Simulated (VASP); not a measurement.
A run of VASP 6.6.1 is set up as follows.

INCAR

```
SYSTEM = Si5PdW2
ALGO     = Normal         ! electronic algorithm
EDIFF    = 1E-6           ! SCF threshold, eV
ENCUT    = 500            ! plane-wave cutoff, eV
GGA      = PE             ! functional
GGA_COMPAT= .FALSE.      
ISIF     = 2              ! what is computed and relaxed
ISMEAR   = 0              ! smearing method
ISPIN    = 2              ! spin polarisation
LASPH    = .TRUE.         ! aspherical terms in the spheres
LCHARG   = .FALSE.        ! write CHGCAR
LMAXMIX  = 4              ! l up to which the mixer works
LORBIT   = 11             ! projections on sites
LREAL    = .FALSE.        ! projectors in reciprocal space
LWAVE    = .FALSE.        ! write WAVECAR
MAGMOM   = 0 0 0 0 0 1 0 0 ! initial moments
NBANDS   = 43             ! bands
NELM     = 200            ! most SCF steps
PREC     = Accurate       ! precision mode
SIGMA    = 0.1            ! smearing width, eV
```

The input KPOINTS:

```
k-points
0
G
  6 6 2
  0 0 0
```

POSCAR

```
Si5PdW2
1.0
    3.2452774053      0.0000000000      0.0000000000
    0.0000000000      3.2452774053      0.0000000000
    0.0000000000      0.0000000000     10.6803514049
Si Pd W
5 1 2
Direct
    0.5000000000      0.5000000000      0.8791038349
    0.0000000000      0.0000000000      0.7498240925
    0.5000000000      0.5000000000      0.1208961651
    0.0000000000      0.0000000000      0.2501759075
    0.0000000000      0.0000000000      0.5000000000
    0.0000000000      0.0000000000      0.0000000000
    0.5000000000      0.5000000000      0.6425227909
    0.5000000000      0.5000000000      0.3574772091
```

Potentials or basis: VASP PAW PBE potentials, release 64 (Si, Pd, W_sv).

The run is started by

```bash
$ cat potpaw_PBE.64/Si/POTCAR potpaw_PBE.64/Pd/POTCAR potpaw_PBE.64/W_sv/POTCAR > POTCAR
$ mpirun -np 1 vasp_std > vasp.out
```

Question: Predict the band gap on the k mesh.

Answer: Zero (filled and empty bands overlap).

Question: Predict the net moment.

Answer: 0.00 μB per cell.

Stress tensor (GPa, compression positive):
```
0.67 0.00 0.00
0.00 0.67 0.00
0.00 0.00 0.13
```

Caveat: spin-orbit coupling is left out, which moves the levels of the heavy elements.

The PBE single point behind this (8 atoms in its input) took 86 s (wall time) on one MPI rank of virtual AMD Turin. The host was shared, so the time is rough.
